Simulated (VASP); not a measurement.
InSbTe3: single point with PBE

The system is InSbTe3.

```
In Sb Te
1.0
     4.32544    0.00000    0.00000
    -2.16272    3.74594    0.00000
     0.00000    0.00000   10.53344
In Sb Te
1 1 3
Direct
  0.66667 0.33333 0.19114
  0.33333 0.66667 0.81541
  0.00000 0.00000 0.00475
  0.33333 0.66667 0.33360
  0.66667 0.33333 0.65511
```

The cell was generated, and may not be a known phase.

```yaml
Program: VASP 6.6.1
Task: single point
Functional: PBE
Potentials_or_basis: VASP PAW PBE potentials, release 64 (In_d, Sb, Te)
Cutoff: 520 eV
k_mesh: 12 × 12 × 4
Occupations: gaussian, width 0.1 eV
Spin: no spin polarisation
Dipole_correction: no
Further_INCAR_settings: ALGO = Normal; EDIFF = 1e-06; NBANDS = 26
```

```
Pressure               : 0.0 GPa
Largest force          : 0.029 eV/Å
Band gap on the k mesh : zero (bands 18 and 19 overlap by 0.07 eV)
```

Forces in eV/Å, atoms in the order of the input:
```
In   0.000  0.000 -0.006
Sb   0.000  0.000  0.029
Te   0.000  0.000 -0.019
Te   0.000  0.000  0.009
Te   0.000  0.000 -0.013
```

Levels at points of the mesh, in eV from the Fermi level:
```csv
k point,band 15,band 16,band 17,band 18,band 19,band 20,band 21,band 22
"(0.00, 0.00, 0.00)",-0.94,-0.94,-0.54,-0.54,0.91,1.30,1.30,1.58
"(0.50, 0.00, 0.00)",-1.87,-1.86,-1.47,-0.99,0.45,1.70,2.32,2.86
"(0.00, 0.00, 0.50)",-0.90,-0.58,-0.58,-0.23,0.45,1.31,1.31,1.78
"(0.50, 0.00, 0.50)",-2.02,-1.44,-0.77,-0.69,-0.09,1.64,2.07,2.58
```

It took 2.4 min on 1 thread of AMD EPYC 9R45 96-Core Processor (Zen 5), with other jobs on the host, peak memory 0.45 GiB.

Caveat: semilocal functionals underestimate gaps, and a narrow one can read as zero; spin-orbit coupling is left out, which moves the levels of the heavy elements; this functional lacks dispersion, which binds layers or chains, so the pressure and a relaxed spacing across them are unreliable.
